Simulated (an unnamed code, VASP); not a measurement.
# Si4N: VASP beside the unnamed code

INCAR

```
SYSTEM = Si4N
PREC = Accurate
ENCUT = 600
EDIFF = 1E-6
ISMEAR = 0
SIGMA = 0.1
LREAL = .False.
LASPH = .True.
NELM = 60
ALGO = Normal
ISIF = 3
LWAVE = .False.
LCHARG = .False.
GGA = PE
IBRION = 2
NSW = 90
EDIFFG = -0.04
```

Contents of KPOINTS:

```
Automatic mesh
0
Gamma
  6 6 6
  0 0 0
```

POSCAR

```
Si4N
1.0
   -2.0848538000      2.7737403400      2.8816808700
    2.0848538000     -2.7737403400      2.8816808700
    2.0848538000      2.7737403400     -2.8816808700
Si N
4 1
Direct
    0.2224495900      0.2224495900      0.0000000000
    0.7775504100      0.7775504100      0.0000000000
    0.3614564700      0.8614564700      0.5000000000
    0.6385435300      0.1385435300      0.5000000000
    0.5000000000      0.5000000000      0.0000000000
```

Input for the unnamed code:

```yaml
crystal:
  lattice:
    - [-2.0848538, 2.77374034, 2.88168087]
    - [2.0848538, -2.77374034, 2.88168087]
    - [2.0848538, 2.77374034, -2.88168087]
  atoms:
    - { symbol: Si, position: [0.22244959, 0.22244959, 0.0] }
    - { symbol: Si, position: [0.77755041, 0.77755041, 0.0] }
    - { symbol: Si, position: [0.36145647, 0.86145647, 0.5] }
    - { symbol: Si, position: [0.63854353, 0.13854353, 0.5] }
    - { symbol: "N", position: [0.5, 0.5, 0.0] }
basis:
  ecutwfc: 420
kpoints:
  mp_grid: { grid: [6, 6, 6] }
hamiltonian:
  xc: pbe
scf:
  occupations: { method: gaussian, width: 0.1 }
  lower_state_search: "off"
output:
  forces: true
  stress: true
  eigenvalues: true
relax:
  adjacent_minimum: "off"
  f_tol: 0.04
  max_steps: 70
  cell: { stress_tol: 0.4 }
```

Alike in both runs: task relaxation of cell and atoms; functional PBE; k mesh 6 × 6 × 6; occupations gaussian, width 0.1 eV; no spin polarisation.

|  | VASP | unnamed code |
| --- | --- | --- |
| version | VASP 6.6.1 | unnamed code |
| potentials or method | VASP PAW PBE potentials, release 64 (Si, N) | scalar-relativistic, plane waves, PAW |
| plane-wave cutoff (eV) | 600 | 420 |
| valence electrons in the cell | 21 | 21 |

The unnamed code gave:

| Quantity | Value |
| --- | --- |
| gap on the k mesh at the Fermi level, each at its own relaxed structure (eV) | none |
| relaxed volume (Å³/atom) | 17.48 |
| relaxed length of the cell vector where the two differ most in proportion (Å) | 5.090 |

**Question.** Estimate VASP's values.

**Answer.** gap on the k mesh at the Fermi level, each at its own relaxed structure (eV): none; relaxed volume (Å³/atom): 17.32; relaxed length of the cell vector where the two differ most in proportion (Å): 5.070.

A gap of «none» marks a metal or a gap that the smearing closes.

Noted on VASP's run: the volume moved by over 15 %.

Cost of the runs:

|  | VASP | unnamed code |
| --- | --- | --- |
| wall time | not given | 112 s |
| run on | 1 core | 1 thread |
| processor | Intel Xeon Platinum 8488C (Sapphire Rapids) | Arm Neoverse N1 |
| launch command | `mpirun -np 1 vasp_std > vasp.out` | `dft run input.yaml --threads 1 --pin off --max-ram 2560MiB --backend cpu --events-out ev --progress --plain --runs-dir out` |

Each run was timed once on a host shared with other jobs, which can slow it. The unnamed code's time covers its whole relaxation, of 15 steps. The unnamed code was a development build. These times show the scale of the cost.
